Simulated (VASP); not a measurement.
Wanted: the native input for a VASP 6.6.1 run.

* Task: relaxation of cell and atoms
* Functional: PBE
* Potentials or basis: VASP PAW PBE potentials, release 64 (Al, Ga_d, As)
* Cutoff: 600 eV
* k mesh: 8 × 8 × 6
* Occupations: gaussian, width 0.02 eV
* Spin: no spin polarisation
* Dipole correction: no
* Further INCAR settings: ALGO = Normal; EDIFF = 1e-06; IBRION = 2; EDIFFG = -0.01; NSW = 100; ISIF = 3

The structure of AlGaAs2 lies in POSCAR:

```
AlGaAs2
1.0
    4.0791029687      0.0000000000      0.0000000000
    0.0000000000      4.0791029687      0.0000000000
    0.0000000000      0.0000000000      5.6721091306
Al Ga As
1 1 2
Direct
    0.5000000000      0.5000000000      0.5000000000
    0.0000000000      0.0000000000      0.0000000000
    0.5000000000      0.0000000000      0.2519632647
    0.0000000000      0.5000000000      0.7480367353
```

One way to write it, as run:

INCAR

```
SYSTEM = AlGaAs2
PREC = Accurate
ENCUT = 600
EDIFF = 1E-6
ISMEAR = 0
SIGMA = 0.02
LREAL = .FALSE.
LASPH = .TRUE.
NELM = 100
ALGO = Normal
ISIF = 3
LWAVE = .FALSE.
LCHARG = .FALSE.
GGA = PE
IBRION = 2
NSW = 100
EDIFFG = -0.01
```

KPOINTS

```
regular mesh
0
G
  8 8 6
  0 0 0
```

Potentials or basis: VASP PAW PBE potentials, release 64 (Al, Ga_d, As).

The run is started by

```console
$ cat potpaw_PBE.64/Al/POTCAR potpaw_PBE.64/Ga_d/POTCAR potpaw_PBE.64/As/POTCAR > POTCAR
$ mpirun -np 1 vasp_std > vasp.out
```

It gave:

```json
{
 "Relaxed volume": "23.65 Å³/atom",
 "Relaxed cell": "a = 4.060 Å, b = 4.060 Å, c = 5.739 Å, α = 90.00°, β = 90.00°, γ = 90.00°",
 "Space group after relaxing (to 0.1 Å)": "P-4m2 (No. 115)",
 "Energy gained by relaxing": "0.7 meV/atom",
 "Ionic steps": "4",
 "Pressure after relaxing": "0.0 GPa",
 "Largest force after relaxing": "0.004 eV/Å",
 "Band gap on the k mesh": "0.85 eV"
}
```

Run time: 4.8 min on 1 thread of Intel(R) Xeon(R) Platinum 8488C (Sapphire Rapids), with other jobs on the host, peak memory 0.34 GiB.
